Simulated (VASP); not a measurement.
# Ca2Re (Fm-3m) in VASP: notebook

Runs on Ca2Re. Level: PBE. Tasks: single point.

Program: VASP 6.6.1. These are calculated values, not measurements. Logs are shortened: lines on timing, memory, paths and dates and some standing lists are left out, and cuts for length are marked.

## 1. The cell of the first run

The structure is cubic, space group Fm-3m (No. 225). Conventional cell: a = 7.075 Å, b = 7.075 Å, c = 7.075 Å, α = 90.00°, β = 90.00°, γ = 90.00°. Within 4.0 Å of Ca (site symmetry -43m) lie 4 Re at 3.06 Å and 6 Ca at 3.54 Å. Re (site symmetry m-3m) has 8 Ca at 3.06 Å within 4.0 Å.

The cell was generated, and may not be a known phase.

## 2. Single point, PBE, collinear spin

Input file INCAR:

```
SYSTEM = Ca2Re
PREC = Accurate
ENCUT = 600
EDIFF = 1E-6
ISMEAR = 0
SIGMA = 0.1
LREAL = .FALSE.
LASPH = .TRUE.
NELM = 200
ALGO = Normal
ISIF = 2
LWAVE = .FALSE.
LCHARG = .TRUE.
ISPIN = 2
MAGMOM = 0 0 1
LORBIT = 11
LMAXMIX = 4
GGA = PE
LELF = .TRUE.
LVHAR = .TRUE.
NBANDS = 24
GGA_COMPAT = .FALSE.
```

Input file KPOINTS:

```
Automatic mesh
0
G
  4 4 4
  0 0 0
```

Input file POSCAR:

```
Ca2Re
1.0
    0.0000000000      3.5375025563      3.5375025563
    3.5375025563      0.0000000000      3.5375025563
    3.5375025563      3.5375025563      0.0000000000
Ca Re
2 1
Direct
    0.2500000000      0.2500000000      0.2500000000
    0.7500000000      0.7500000000      0.7500000000
    0.0000000000      0.0000000000      0.0000000000
```

Potentials or basis: VASP PAW PBE potentials, release 64 (Ca_sv, Re).

Started as:

```bash
> cat potpaw_PBE.64/Ca_sv/POTCAR potpaw_PBE.64/Re/POTCAR > POTCAR
> mpirun -np 1 vasp_std > vasp.out
```

OUTCAR:

```text
SYSTEM = Ca2Re
   PREC = Accurate
   ENCUT = 600
   EDIFF = 1E-6
   ISMEAR = 0
   LREAL = .FALSE.
   LASPH = .TRUE.
   NELM = 200
   ISIF = 2
   ISPIN = 2
   LORBIT = 11
   GGA = PE

 ion  position               nearest neighbor table
   1  0.250  0.250  0.250-   3 3.06   3 3.06   3 3.06   3 3.06
   2  0.750  0.750  0.750-   3 3.06   3 3.06   3 3.06   3 3.06
   3  0.000  0.000  0.000-   1 3.06   2 3.06   2 3.06   2 3.06   2 3.06   1 3.06   1 3.06   1 3.06

  LATTYP: Found a face centered cubic cell.
 ALAT       =     7.0750051126

  Lattice vectors:

 A1 = (   0.0000000000,   3.5375025563,   3.5375025563)
 A2 = (   3.5375025563,   0.0000000000,   3.5375025563)
 A3 = (   3.5375025563,   3.5375025563,   0.0000000000)

Analysis of symmetry for initial positions (statically):
=====================================================================
 Subroutine PRICEL returns:
 Original cell was already a primitive cell.

 Routine SETGRP: Setting up the symmetry group for a
 face centered cubic supercell.

 Subroutine GETGRP returns: Found 48 space group operations
 (whereof 48 operations were pure point group operations)
 out of a pool of 48 trial point group operations.

The static configuration has the point symmetry O_h .

Analysis of symmetry for dynamics (positions and initial velocities):
=====================================================================
 Subroutine PRICEL returns:
 Original cell was already a primitive cell.

 Routine SETGRP: Setting up the symmetry group for a
 face centered cubic supercell.

 Subroutine GETGRP returns: Found 48 space group operations
 (whereof 48 operations were pure point group operations)
 out of a pool of 48 trial point group operations.

The dynamic configuration has the point symmetry O_h .

Analysis of structural, dynamic, and magnetic symmetry:
=====================================================================
 Subroutine PRICEL returns:
 Original cell was already a primitive cell.

 Routine SETGRP: Setting up the symmetry group for a
 face centered cubic supercell.

 Subroutine GETGRP returns: Found 48 space group operations
 (whereof 48 operations were pure point group operations)
 out of a pool of 48 trial point group operations.

The overall configuration has the point symmetry O_h .

 Subroutine INISYM returns: Found 48 space group operations
 (whereof 48 operations are pure point group operations),
 and found     1 'primitive' translations

----------------------------------------------------------------------------------------

                                     Primitive cell

  volume of cell :      88.5361

  direct lattice vectors                    reciprocal lattice vectors
     0.000000000  3.537502556  3.537502556    -0.141342654  0.141342654  0.141342654
     3.537502556  0.000000000  3.537502556     0.141342654 -0.141342654  0.141342654
     3.537502556  3.537502556  0.000000000     0.141342654  0.141342654 -0.141342654

  length of vectors
     5.002784092  5.002784092  5.002784092     0.244812658  0.244812658  0.244812658

  position of ions in fractional coordinates (direct lattice)
     0.250000000  0.250000000  0.250000000
     0.750000000  0.750000000  0.750000000
     0.000000000  0.000000000  0.000000000

  ion indices of the primitive-cell ions
   primitive index   ion index
                 1           1
                 2           2
                 3           3

----------------------------------------------------------------------------------------

 KPOINTS: Automatic mesh

Automatic generation of k-mesh.
 Grid dimensions read from file:
 generate k-points for:    4    4    4

 Generating k-lattice:

  Cartesian coordinates                     Fractional coordinates (reciprocal lattice)
    -0.035335664  0.035335664  0.035335664     0.250000000  0.000000000  0.000000000
     0.035335664 -0.035335664  0.035335664     0.000000000  0.250000000  0.000000000
     0.035335664  0.035335664 -0.035335664     0.000000000  0.000000000  0.250000000

  Length of vectors
     0.061203165  0.061203165  0.061203165

  Shift w.r.t. Gamma in fractional coordinates (k-lattice)
     0.000000000  0.000000000  0.000000000

 Subroutine IBZKPT returns following result:
 ===========================================

 Found      8 irreducible k-points:

 Following reciprocal coordinates:
            Coordinates               Weight
  0.000000  0.000000  0.000000      1.000000
  0.250000  0.000000  0.000000      8.000000
  0.500000  0.000000  0.000000      4.000000
  0.250000  0.250000  0.000000      6.000000
  0.500000  0.250000  0.000000     24.000000
 -0.250000  0.250000  0.000000     12.000000
  0.500000  0.500000  0.000000      3.000000
 -0.250000  0.500000  0.250000      6.000000
   k-points           NKPTS =      8   k-points in BZ     NKDIM =      8   number of bands    NBANDS=     24
   number of dos      NEDOS =    301   number of ions     NIONS =      3
   total plane-waves  NPLWV =  64000
   dimension x,y,z NGX =    40 NGY =   40 NGZ =   40
   dimension x,y,z NGXF=    80 NGYF=   80 NGZF=   80
   ions per type =               2   1
   NGX,Y,Z   is equivalent  to a cutoff of  13.29, 13.29, 13.29 a.u.
   NGXF,Y,Z  is equivalent  to a cutoff of  26.58, 26.58, 26.58 a.u.
 SYSTEM =  Ca2Re
   PREC   = accura    normal or accurate (medium, high low for compatibility)
   ISTART =      0    job   : 0-new  1-cont  2-samecut
   ICHARG =      2    charge: 1-file 2-atom 10-const
   ISPIN  =      2    spin polarized calculation?
   LNONCOLLINEAR =      F non collinear calculations
   LSORBIT =      F    spin-orbit coupling
   LASPH  =      T    aspherical Exc in radial PAW
   ENCUT  =  600.0 eV  44.10 Ry    6.64 a.u.   9.99  9.99  9.99*2*pi/ulx,y,z
   NELM   =    200;   NELMIN=  2; NELMDL= -5     # of ELM steps
   EDIFF  = 0.1E-05   stopping-criterion for ELM
   LREAL  =      F    real-space projection
   EDIFFG = 0.1E-04   stopping-criterion for IOM
   NSW    =      0    number of steps for IOM
   IBRION =     -1    ionic relax: 0-MD 1-quasi-New 2-CG
   NFREE  =      0    steps in history (QN), initial steepest desc. (CG)
   ISIF   =      2    stress and relaxation
   ISYM   =      2    0-nonsym 1-usesym 2-fastsym
   POTIM  = 0.5000    time-step for ionic-motion
   TEBEG  =    0.0;   TEEND  =   0.0 temperature during run
   PSTRESS=    0.0 pullay stress
   NELECT =      27.0000    total number of electrons
   NUPDOWN=      -1.0000    fix difference up-down
   EMIN   =  10.00;   EMAX   =-10.00  energy-range for DOS
   EFERMI =   0.00;   METHOD = LEGACY
   ISMEAR =     0;   SIGMA  =   0.10  broadening in eV -4-tet -1-fermi 0-gaus
   EFERMI_NEDOS =   21; number of points for ismear=-14 and -15
   IALGO  =     38    algorithm
   IMIX   =      4    mixing-type and parameters
     AMIX     =   0.40;   BMIX     =  1.00
     AMIX_MAG =   1.60;   BMIX_MAG =  1.00
  volume/ion in A,a.u.               =      29.51       199.16
  Fermi-wavevector in a.u.,A,eV,Ry     =   1.101935  2.082355 16.521021  1.214261
  Thomas-Fermi vector in A             =   2.238370
   LORBIT       =     11    0 simple, 1 ext, 2 COOP (PROOUT), +10 PAW based schemes
   GGA     = PE    functional components
   LHFCALC =     F    Hartree Fock is set to
   AEXX    =    0.0000 exact exchange contribution
   IVDW    =     0    specifies the selected vdW correction
   LEPSILON=     F    determine dielectric tensor
   LRPA    =     F    only Hartree local field effects (RPA)
 spin polarized calculation
 Gauss-broadening in eV      SIGMA  =   0.10
  energy-cutoff  :      600.00
  volume of cell :       88.54
 maximum number of plane-waves:      2996
   NGX = 19   NGY = 19   NGZ = 19

 number of electron      26.9999998 magnetization       1.8446429

 Free energy of the ion-electron system (eV)
  ---------------------------------------------------
  ext. energy  EPLUGINS =         0.00000000
  ---------------------------------------------------
  free energy    TOTEN  =       -12.61886945 eV

  energy without entropy =      -12.58566850  energy(sigma->0) =      -12.60226897

 E-fermi :   2.4127     XC(G=0):  -9.0821

 val. band max:        2.4071395408   @ k =   0.5000   0.2500   0.0000
 cond. band min:       2.4242734521   @ k =  -0.2500   0.2500   0.0000
 fundamental gap:      0.0171339113
 Fermi energy:         2.4127368667

 spin component 1

 k-point     1 :       0.0000    0.0000    0.0000
  band No.  band energies     occupation
      1     -37.9293      1.00000
      2     -37.8758      1.00000
      3     -19.0482      1.00000
      4     -19.0482      1.00000
      5     -19.0482      1.00000
      6     -18.8759      1.00000
[... 16 lines left out ...]
     23       8.1213      0.00000
     24       8.9101      0.00000
[... 165 lines left out ...]
      1     -37.9017      1.00000
      2     -37.9017      1.00000
      3     -19.0933      1.00000
      4     -19.0805      1.00000
      5     -18.9645      1.00000
      6     -18.9645      1.00000
[... 16 lines left out ...]
     23       7.3102      0.00000
     24       7.4026      0.00000
 Fermi energy:         2.4127368667

 spin component 2

 k-point     1 :       0.0000    0.0000    0.0000
  band No.  band energies     occupation
      1     -37.9308      1.00000
      2     -37.8768      1.00000
      3     -19.0524      1.00000
      4     -19.0524      1.00000
      5     -19.0524      1.00000
      6     -18.8788      1.00000
[... 16 lines left out ...]
     23       8.1017      0.00000
     24       8.8651      0.00000
[... 166 lines left out ...]
      2     -37.9030      1.00000
      3     -19.0965      1.00000
      4     -19.0857      1.00000
      5     -18.9683      1.00000
      6     -18.9683      1.00000
[... 16 lines left out ...]
     23       7.4380      0.00000
     24       7.4380      0.00000

------------------------ aborting loop because EDIFF is reached ----------------------------------------

  FORCE on cell =-STRESS in cart. coord.  units (eV):
  Direction    XX          YY          ZZ          XY          YZ          ZX
  --------------------------------------------------------------------------------------
  -------------------------------------------------------------------------------------
  Total        0.5676872      0.5676872      0.5676872     -0.0000000     -0.0000000      0.0000000
  in kB       10.2730497     10.2730497     10.2730497     -0.0000000     -0.0000000      0.0000000
  external PRESSURE =      10.2730497 kB  Pullay stress =       0.0000000 kB

 VOLUME and BASIS-vectors are now :
 -----------------------------------------------------------------------------
  energy-cutoff  :      600.00
  volume of cell :       88.54
      direct lattice vectors                 reciprocal lattice vectors
     0.000000000  3.537502556  3.537502556    -0.141342654  0.141342654  0.141342654
     3.537502556  0.000000000  3.537502556     0.141342654 -0.141342654  0.141342654
     3.537502556  3.537502556  0.000000000     0.141342654  0.141342654 -0.141342654

 POSITION                                       TOTAL-FORCE (eV/Angst)
 -----------------------------------------------------------------------------------
      1.76875      1.76875      1.76875         0.000000      0.000000     -0.000000
      5.30625      5.30625      5.30625        -0.000000      0.000000      0.000000
      0.00000      0.00000      0.00000        -0.000000     -0.000000      0.000000
 -----------------------------------------------------------------------------------
    total drift:                               -0.000000     -0.000000      0.000000

  FREE ENERGIE OF THE ION-ELECTRON SYSTEM (eV)
  ---------------------------------------------------
  free  energy   TOTEN  =       -12.6188694472 eV

  energy  without entropy=      -12.5856685006  energy(sigma->0) =      -12.60226897

 total charge

# of ion       s       p       d       tot
------------------------------------------
    1        2.086   5.833   0.286   8.205
    2        2.086   5.833   0.286   8.205
    3        0.668   0.103   4.933   5.703
--------------------------------------------------
tot          4.840  11.768   5.506  22.114

 magnetization (x)

# of ion       s       p       d       tot
------------------------------------------
    1       -0.008   0.007   0.002  -0.000
    2       -0.008   0.007   0.002  -0.000
    3        0.029   0.007   1.680   1.715
--------------------------------------------------
tot          0.012   0.020   1.683   1.715
```

It took 48 s on 1 thread of Intel Xeon 8481C, shared host; peak memory 0.29 GiB.

Results:

| Quantity | Value |
| --- | --- |
| Free energy | -12.6189 eV |
| Pressure | 1.0 GPa |
| Net moment | 1.84 μB per cell |
| Site moments | Ca -0.00; Re +1.72 μB |
| Valence electrons inside the program's atomic spheres | Ca 8.21; Re 5.70 |

Caveat: the k points lie up to 0.38 Å⁻¹ apart; spin-orbit coupling is left out, which moves the levels of the heavy elements.

## 3. Single point, PBE, collinear spin

This run uses another cell than the first one, of 30.54 Å³/atom.

Input file INCAR:

```
SYSTEM = Ca2Re
PREC     = Accurate       ! precision mode
ENCUT    = 520            ! plane-wave cutoff, eV
EDIFF    = 1E-6           ! SCF threshold, eV
ISMEAR   = 0              ! smearing method
SIGMA    = 0.1            ! smearing width, eV
LREAL    = .FALSE.        ! projectors in reciprocal space
LASPH    = .TRUE.         ! aspherical terms in the spheres
NELM     = 150            ! most SCF steps
ALGO     = Normal         ! electronic algorithm
ISIF     = 2              ! what is computed and relaxed
LWAVE    = .FALSE.        ! write WAVECAR
LCHARG   = .FALSE.        ! write CHGCAR
ISPIN    = 2              ! spin polarisation
MAGMOM   = 0 0 1.79       ! initial moments
LORBIT   = 11             ! projections on sites
LMAXMIX  = 4              ! l up to which the mixer works
GGA      = PE             ! functional
NBANDS   = 24             ! bands
```

Input file KPOINTS:

```
regular mesh
0
G
  12 12 12
  0 0 0
```

Input file POSCAR:

```
Ca2Re
1.0
    0.0000000000      3.5780092694      3.5780092694
    3.5780092694      0.0000000000      3.5780092694
    3.5780092694      3.5780092694      0.0000000000
Ca Re
2 1
Direct
    0.2500000000      0.2500000000      0.2500000000
    0.7500000000      0.7500000000      0.7500000000
    0.0000000000      0.0000000000      0.0000000000
```

Potentials or basis: VASP PAW PBE potentials, release 64 (Ca_sv, Re).

Started as:

```bash
> cat potpaw_PBE.64/Ca_sv/POTCAR potpaw_PBE.64/Re/POTCAR > POTCAR
> mpirun -np 1 vasp_std > vasp.out
```

It took 9.5 min on 1 thread of Intel Xeon 8481C, shared host; peak memory 0.45 GiB.

The run converged. Its results:

| Item | Value |
| --- | --- |
| Free energy | -12.6255 eV |
| Pressure | 0.0 GPa |
| Net moment | 2.08 μB per cell |
| Site moments | Ca +0.00; Re +1.89 μB |
| Valence electrons inside the program's atomic spheres | Ca 8.19; Re 5.66 |

Levels at points of the mesh, in eV from the Fermi level:
Spin up:
| k point | band 11 | band 12 | band 13 | band 14 | band 15 | band 16 | band 17 | band 18 | band 19 | band 20 |
| --- | --- | --- | --- | --- | --- | --- | --- | --- | --- | --- |
| (0.00, 0.00, 0.00) | -1.18 | -1.04 | -1.04 | -1.04 | 1.15 | 1.15 | 1.15 | 3.65 | 3.65 | 5.33 |
| (0.50, 0.00, 0.00) | -1.14 | -1.14 | -1.04 | -0.88 | -0.88 | 1.76 | 1.76 | 3.51 | 3.89 | 3.89 |
| (0.50, 0.50, 0.00) | -1.59 | -0.95 | -0.92 | -0.92 | -0.45 | 2.02 | 2.02 | 2.52 | 2.88 | 3.86 |
Spin down:
```csv
k point,band 9,band 10,band 11,band 12,band 13,band 14,band 15,band 16
"(0.00, 0.00, 0.00)",-4.36,-0.45,-0.45,0.06,0.06,0.06,1.34,1.34
"(0.50, 0.00, 0.00)",-2.67,-1.02,-0.28,-0.28,-0.11,0.15,0.15,2.00
"(0.50, 0.50, 0.00)",-1.90,-1.07,-0.84,-0.84,0.23,0.23,0.58,2.27
```

Caveat: spin-orbit coupling is left out, which moves the levels of the heavy elements.
